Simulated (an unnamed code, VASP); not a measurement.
# One calculation of Ta2SiO3, two programs

Contents of INCAR:

```
SYSTEM = Ta2SiO3
  ALGO = Normal
  EDIFF = 1E-7
  EDIFFG = -0.04
  ENCUT = 600
  GGA = PE
  IBRION = 2
  ISIF = 3
  ISMEAR = 0
  LASPH = .True.
  LCHARG = .False.
  LREAL = .False.
  LWAVE = .False.
  NELM = 100
  NSW = 90
  PREC = Accurate
  SIGMA = 0.1
```

The input KPOINTS:

```
k-points
0
Gamma
  6 6 4
  0 0 0
```

Contents of POSCAR:

```
Ta2SiO3
1.0
    5.1879465000      0.0000000000      0.0000000000
   -2.5939732500      4.4928934600      0.0000000000
    0.0000000000      0.0000000000      3.7566875100
Ta Si O
2 1 3
Direct
    0.3333333300      0.6666666700      0.5000000000
    0.6666666700      0.3333333300      0.5000000000
    0.0000000000      0.0000000000      0.0000000000
    0.5868512700      0.0000000000      0.0000000000
    0.0000000000      0.5868512700      0.0000000000
    0.4131487300      0.4131487300      0.0000000000
```

Input for the unnamed code:

```yaml
crystal:
  lattice:
    - [5.1879465, 0.0, 0.0]
    - [-2.59397325, 4.49289346, 0.0]
    - [0.0, 0.0, 3.75668751]
  atoms:
    - { symbol: Ta, position: [0.33333333, 0.66666667, 0.5] }
    - { symbol: Ta, position: [0.66666667, 0.33333333, 0.5] }
    - { symbol: Si, position: [0.0, 0.0, 0.0] }
    - { symbol: O, position: [0.58685127, 0.0, 0.0] }
    - { symbol: O, position: [0.0, 0.58685127, 0.0] }
    - { symbol: O, position: [0.41314873, 0.41314873, 0.0] }
basis:
  ecutwfc: 420
kpoints:
  mp_grid: { grid: [6, 6, 4] }
hamiltonian:
  xc: pbe
scf:
  occupations: { method: gaussian, width: 0.1 }
  lower_state_search: "off"
output:
  forces: true
  stress: true
  eigenvalues: true
relax:
  adjacent_minimum: "off"
  f_tol: 0.04
  max_steps: 70
  cell: { stress_tol: 0.4 }
```

Alike in both runs: task relaxation of cell and atoms; functional PBE; k mesh 6 × 6 × 4; occupations gaussian, width 0.1 eV; no spin polarisation.

```csv
,VASP,unnamed code
version,VASP 6.6.1,unnamed code
potentials or method,"VASP PAW PBE potentials, release 64 (Ta_pv, Si, O), cutoff 600 eV","scalar-relativistic, plane waves, PAW"
valence electrons in the cell,44,48
```

```tsv
	VASP	unnamed code	unnamed code less VASP
gap on the k mesh at the Fermi level, each at its own relaxed structure (eV)	0.69	0.68	-0.014
relaxed volume (Å³/atom)	11.76	11.75	-0.003
relaxed cell length with the largest relative difference (Å)	3.229	3.218	-0.0107
```

VASP's potentials hold 44 valence electrons a cell and the unnamed code's 48, so a difference there can come from the potentials and not from the codes.

Spin-orbit coupling is off throughout. Noted on VASP's run: the volume moved by over 15 %.

How long it took:

- unnamed code: 32 s of wall time on 1 thread of an AMD EPYC 7R43 (Zen 3), started by `dft run input.yaml --threads 1 --pin off --max-ram 2560MiB --backend cpu --events-out ev --progress --plain --runs-dir out`.

Each time is that of a single run on a host shared with other jobs, which can slow it. The unnamed code's time covers its whole relaxation, of 9 steps. The unnamed code was a development build. These times show the scale of the cost.
